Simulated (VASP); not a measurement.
# MgB17N17 (a cell with a defect) in VASP: further runs

The runs below take MgB17N17 (a cell with a defect) through single point, with PBE, r2SCAN.

All numbers are computed with VASP 6.6.1; they aren't measurements. Logs are shortened: lines on timing, memory, paths and dates and some standing lists are left out, and cuts for length are marked.

### Step 1. The cell of the first run

The cell holds a defect, 35 atoms: a = 7.465 Å, b = 7.465 Å, c = 6.495 Å, α = 90.00°, β = 90.00°, γ = 120.00°.

### Step 2. Single point, PBE

File INCAR:

```
ALGO = Normal
EDIFF = 1E-6
ENCUT = 520
GGA = PE
GGA_COMPAT = F
ISIF = 2
ISMEAR = -1
LASPH = T
LCHARG = F
LREAL = Auto
LWAVE = F
NBANDS = 92
NELECT = 136.0
NELM = 120
PREC = Accurate
SIGMA = 0.01
```

File KPOINTS:

```
Automatic mesh
0
Gamma
  1 1 1
  0.25 0.25 0.25
```

File POSCAR:

```
MgB17N17
1.0
    7.4650312800      0.0000000000      0.0000000000
   -3.7325156400      6.4649067300      0.0000000000
    0.0000000000      0.0000000000      6.4954828800
B N Mg
17 17 1
Direct
    0.1206857396      0.2130241096      0.2451328145
    0.2146662994      0.1159048431      0.7662298696
    0.1218375018      0.5466114435      0.2460573031
    0.2177443424      0.4594414311      0.7771529990
    0.1214422441      0.8786618643      0.2461669178
    0.2089231494      0.7846589614      0.7722248049
    0.4539976624      0.2098653634      0.2344458492
    0.5357995136      0.1182685276      0.7668239748
    0.4538443488      0.5483932171      0.2355327584
    0.4546379798      0.8791399841      0.2407371444
    0.5488066387      0.7957983332      0.7653293977
    0.7890089904      0.2130420527      0.2447408498
    0.8815340677      0.1270669531      0.7714297909
    0.7915387505      0.5478928232      0.2430399755
    0.8750447081      0.4563573959      0.7775391135
    0.7886176657      0.8801684599      0.2427422301
    0.8761668281      0.7913889888      0.7672693612
    0.1126106071      0.2350971272      0.7735549601
    0.2324225575      0.1023485763      0.2433346418
    0.0999342497      0.5640333499      0.7887167274
    0.2325317737      0.4356766644      0.2438342198
    0.1019255359      0.8990256538      0.7630074764
    0.2324983978      0.7691608259      0.2460899412
    0.5659067830      0.1021889453      0.2375415390
    0.4340876818      0.5804999448      0.7363016866
    0.5652701313      0.4352092176      0.2534798460
    0.4313208116      0.9019633606      0.7682220232
    0.5660155581      0.7693818655      0.2373050670
    0.7605976923      0.2340299811      0.7676788766
    0.8990923313      0.1023150105      0.2486661931
    0.7742289613      0.5737533664      0.7502028856
    0.8990598124      0.4355110008      0.2461886252
    0.7714504935      0.9073331210      0.7735906772
    0.8991806778      0.7691179792      0.2432003947
    0.5186612199      0.4054689587      0.5792781029
```

Potentials or basis: VASP PAW PBE potentials, release 64 (B, N, Mg).

Command:

```
> cat potpaw_PBE.64/B/POTCAR potpaw_PBE.64/N/POTCAR potpaw_PBE.64/Mg/POTCAR > POTCAR
> mpirun -np 1 vasp_std > vasp.out
```

OUTCAR:

```text
EDIFF = 1E-6
   ENCUT = 520
   GGA = PE
   ISIF = 2
   ISMEAR = -1
   LASPH = T
   LREAL = Auto
   NELECT = 136.0
   NELM = 120
   PREC = Accurate

 ion  position               nearest neighbor table
   1  0.121  0.213  0.245-  30 1.43  19 1.44  21 1.44
   2  0.215  0.116  0.766-  22 1.40  18 1.43  35 2.53
   3  0.122  0.547  0.246-  21 1.43  23 1.44  32 1.44
   4  0.218  0.459  0.777-  25 1.43  20 1.44  18 1.45  35 2.79
   5  0.121  0.879  0.246-  23 1.43  34 1.44  19 1.45
   6  0.209  0.785  0.772-  20 1.43  22 1.43  27 1.44
   7  0.454  0.210  0.234-  24 1.42  19 1.43  26 1.46  35 2.58
   8  0.536  0.118  0.767-  27 1.40  29 1.45  35 2.52
   9  0.454  0.548  0.236-  28 1.43  21 1.43  26 1.46  35 2.62
  10  0.455  0.879  0.241-  28 1.43  23 1.44  24 1.44
  11  0.549  0.796  0.765-  25 1.41  33 1.44  27 1.45
  12  0.789  0.213  0.245-  30 1.43  32 1.44  24 1.44
  13  0.882  0.127  0.771-  33 1.42  29 1.47  18 1.50
  14  0.792  0.548  0.243-  32 1.42  34 1.43  26 1.46  35 2.81
  15  0.875  0.456  0.778-  31 1.42  29 1.44  20 1.46  35 2.81
  16  0.789  0.880  0.243-  34 1.43  30 1.44  28 1.44
  17  0.876  0.791  0.767-  31 1.41  33 1.43  22 1.46
  18  0.113  0.235  0.774-   2 1.43   4 1.45  13 1.50
  19  0.232  0.102  0.243-   7 1.43   1 1.44   5 1.45
  20  0.100  0.564  0.789-   6 1.43   4 1.44  15 1.46
  21  0.233  0.436  0.244-   9 1.43   3 1.43   1 1.44
  22  0.102  0.899  0.763-   2 1.40   6 1.43  17 1.46
  23  0.232  0.769  0.246-   5 1.43  10 1.44   3 1.44
  24  0.566  0.102  0.238-   7 1.42  10 1.44  12 1.44
  25  0.434  0.580  0.736-  11 1.41   4 1.43  35 1.99
  26  0.565  0.435  0.253-   9 1.46   7 1.46  14 1.46  35 2.14
  27  0.431  0.902  0.768-   8 1.40   6 1.44  11 1.45
  28  0.566  0.769  0.237-   9 1.43  10 1.43  16 1.44
  29  0.761  0.234  0.768-  15 1.44   8 1.45  13 1.47
  30  0.899  0.102  0.249-  12 1.43   1 1.43  16 1.44
  31  0.774  0.574  0.750-  17 1.41  15 1.42  35 2.01
  32  0.899  0.436  0.246-  14 1.42  12 1.44   3 1.44
  33  0.771  0.907  0.774-  13 1.42  17 1.43  11 1.44
  34  0.899  0.769  0.243-  14 1.43  16 1.43   5 1.44
  35  0.519  0.405  0.579-  25 1.99  31 2.01  26 2.14   8 2.52   2 2.53   7 2.58   9 2.62   4 2.79
                            15 2.81  14 2.81

  LATTYP: Found a hexagonal cell.
 ALAT       =     7.4650312800
 C/A-ratio  =     0.8701213212

  Lattice vectors:

 A1 = (   7.4650312800,   0.0000000000,   0.0000000000)
 A2 = (  -3.7325156400,   6.4649067300,   0.0000000000)
 A3 = (   0.0000000000,   0.0000000000,   6.4954828800)

Analysis of symmetry for initial positions (statically):
[... 175 lines left out ...]
   NSW    =      0    number of steps for IOM
   IBRION =     -1    ionic relax: 0-MD 1-quasi-New 2-CG
   NFREE  =      0    steps in history (QN), initial steepest desc. (CG)
   ISIF   =      2    stress and relaxation
   ISYM   =      2    0-nonsym 1-usesym 2-fastsym
   POTIM  = 0.5000    time-step for ionic-motion
   TEBEG  =    0.0;   TEEND  =   0.0 temperature during run
   PSTRESS=    0.0 pullay stress
   NELECT =     136.0000    total number of electrons
   NUPDOWN=      -1.0000    fix difference up-down
   EMIN   =  10.00;   EMAX   =-10.00  energy-range for DOS
   EFERMI =   0.00;   METHOD = LEGACY
   ISMEAR =    -1;   SIGMA  =   0.01  broadening in eV -4-tet -1-fermi 0-gaus
   EFERMI_NEDOS =   21; number of points for ismear=-14 and -15
   IALGO  =     38    algorithm
   IMIX   =      4    mixing-type and parameters
     AMIX     =   0.40;   BMIX     =  1.00
     AMIX_MAG =   1.60;   BMIX_MAG =  1.00
  volume/ion in A,a.u.               =       8.96        60.44
  Fermi-wavevector in a.u.,A,eV,Ry     =   1.239327  2.341989 20.897626  1.535932
  Thomas-Fermi vector in A             =   2.373815
   LORBIT       =      0    0 simple, 1 ext, 2 COOP (PROOUT), +10 PAW based schemes
   GGA     = PE    functional components
   LHFCALC =     F    Hartree Fock is set to
   AEXX    =    0.0000 exact exchange contribution
   IVDW    =     0    specifies the selected vdW correction
   LEPSILON=     F    determine dielectric tensor
   LRPA    =     F    only Hartree local field effects (RPA)
 non-spin polarized calculation
  energy-cutoff  :      520.00
  volume of cell :      313.48
 maximum number of plane-waves:      8452
   NGX = 27   NGY = 27   NGZ = 25

 number of electron     135.9999999 magnetization

 Free energy of the ion-electron system (eV)
  ---------------------------------------------------
  ext. energy  EPLUGINS =         0.00000000
  ---------------------------------------------------
  free energy    TOTEN  =      -300.77556215 eV

  energy without entropy =     -300.77556132  energy(sigma->0) =     -300.77556173

 E-fermi :   2.2866     XC(G=0): -10.1207

 val. band max:        2.1672166212   @ k =  -0.2500  -0.2500   0.2500
 cond. band min:       2.4056192610   @ k =   0.5000  -0.2500   0.2500
 fundamental gap:      0.2384026398
 Fermi energy:         2.2865640590

 k-point     1 :       0.2500    0.2500    0.2500
  band No.  band energies     occupation
      1     -14.9353      2.00000
      2     -14.7442      2.00000
      3     -14.5171      2.00000
      4     -14.3240      2.00000
      5     -14.1188      2.00000
      6     -13.8721      2.00000
[... 487 lines left out ...]
     79       8.7896      0.00000
     80       9.2274      0.00000
 [bands above 80 left out]

------------------------ aborting loop because EDIFF is reached ----------------------------------------

  FORCE on cell =-STRESS in cart. coord.  units (eV):
  Direction    XX          YY          ZZ          XY          YZ          ZX
  --------------------------------------------------------------------------------------
  -------------------------------------------------------------------------------------
  Total       -3.5839816     15.2457249     -8.9433393     -1.3578615      0.0131375     -0.4943131
  in kB      -18.3177030     77.9207856    -45.7093400     -6.9400197      0.0671456     -2.5264303
  external PRESSURE =       4.6312475 kB  Pullay stress =       0.0000000 kB

 VOLUME and BASIS-vectors are now :
 -----------------------------------------------------------------------------
  energy-cutoff  :      520.00
  volume of cell :      313.48
      direct lattice vectors                 reciprocal lattice vectors
     7.465031280  0.000000000  0.000000000     0.133957912  0.077340636  0.000000000
    -3.732515640  6.464906730  0.000000000     0.000000000  0.154681273  0.000000000
     0.000000000  0.000000000  6.495482880     0.000000000  0.000000000  0.153953142

 POSITION                                       TOTAL-FORCE (eV/Angst)
 -----------------------------------------------------------------------------------
      0.10581      1.37718      1.59226        -0.138048      0.082665      0.011093
      1.16987      0.74931      4.97703        -0.086410     -0.189432      0.104848
     -1.13071      3.53379      1.59826        -0.254402      0.015370      0.015018
     -0.08940      2.97025      5.04798         0.070205     -0.139036     -0.008430
     -2.37305      5.68047      1.59897        -0.241569      0.230253     -0.024786
     -1.36913      5.07275      5.01597         0.039527     -0.032580      0.048943
[... 27 lines left out ...]
      3.84167      4.97228      1.57970         0.169915     -0.076294      0.023166
      2.35840      2.62132      3.76269         0.082351      0.077814     -0.143052
 -----------------------------------------------------------------------------------
    total drift:                               -0.005550     -0.002141     -0.002323

  FREE ENERGIE OF THE ION-ELECTRON SYSTEM (eV)
  ---------------------------------------------------
  free  energy   TOTEN  =      -300.7755621470 eV

  energy  without entropy=     -300.7755613220  energy(sigma->0) =     -300.77556173
```

OSZICAR:

```text
N       E                     dE             d eps       ncg     rms          rms(c)
DAV:   1     0.672490719247E+03    0.67249E+03   -0.69267E+04  1112   0.138E+03
DAV:   2    -0.266543570873E+03   -0.93903E+03   -0.89578E+03  1376   0.319E+02
DAV:   3    -0.330080297244E+03   -0.63537E+02   -0.62933E+02  1296   0.853E+01
[... 10 lines left out ...]
DAV:  14    -0.300775232731E+03   -0.35766E-03   -0.26386E-03  1344   0.163E-01    0.899E-02
DAV:  15    -0.300775501665E+03   -0.26893E-03   -0.61194E-04  1240   0.768E-02    0.474E-02
DAV:  16    -0.300775547892E+03   -0.46227E-04   -0.13678E-04  1272   0.401E-02    0.214E-02
DAV:  17    -0.300775559890E+03   -0.11998E-04   -0.23360E-05  1248   0.178E-02    0.983E-03
DAV:  18    -0.300775561669E+03   -0.17781E-05   -0.91399E-06  1304   0.826E-03    0.279E-03
DAV:  19    -0.300775562147E+03   -0.47838E-06   -0.84197E-07   848   0.361E-03
   1 F= -.30077556E+03 E0= -.30077556E+03  d E =-.824979E-06
```

Run time: 5 min. Hardware: 1 thread of Intel Xeon 8481C, shared host; peak memory 0.43 GiB.

What came out:

| Item | Value |
| --- | --- |
| Free energy | -300.7756 eV |
| Largest force | 0.500 eV/Å |

Forces on the atoms (eV/Å):
```
B   -0.138  0.083  0.011
B   -0.086 -0.189  0.105
B   -0.254  0.015  0.015
B    0.070 -0.139 -0.008
B   -0.242  0.230 -0.025
B    0.040 -0.033  0.049
B   -0.262  0.065 -0.005
B    0.433 -0.081  0.027
B   -0.217  0.053 -0.001
B   -0.200  0.170  0.023
B    0.416 -0.010 -0.004
B   -0.175  0.138 -0.002
B    0.280 -0.092 -0.040
B   -0.160  0.040  0.000
B    0.148  0.246  0.088
B   -0.159  0.156  0.007
B    0.115 -0.139 -0.032
N   -0.224  0.089 -0.074
N    0.201 -0.102 -0.020
N   -0.260 -0.060  0.051
N    0.196 -0.091 -0.048
N    0.156  0.184 -0.011
N    0.222 -0.094 -0.002
N    0.198 -0.149  0.052
N   -0.104 -0.235  0.071
N    0.166 -0.086  0.019
N   -0.238  0.177 -0.083
N    0.165 -0.117 -0.011
N   -0.484 -0.121  0.036
N    0.151 -0.122  0.008
N    0.077  0.202 -0.133
N    0.195 -0.092  0.012
N   -0.278  0.104  0.045
N    0.170 -0.076  0.023
Mg   0.082  0.078 -0.143
```

Caveat: the cell carries a net charge on a neutralising background, which shifts energy and pressure; the cell is charged against a uniform background, so pressure and absolute levels hang on convention.

(Part 1 of 2 ends here.)
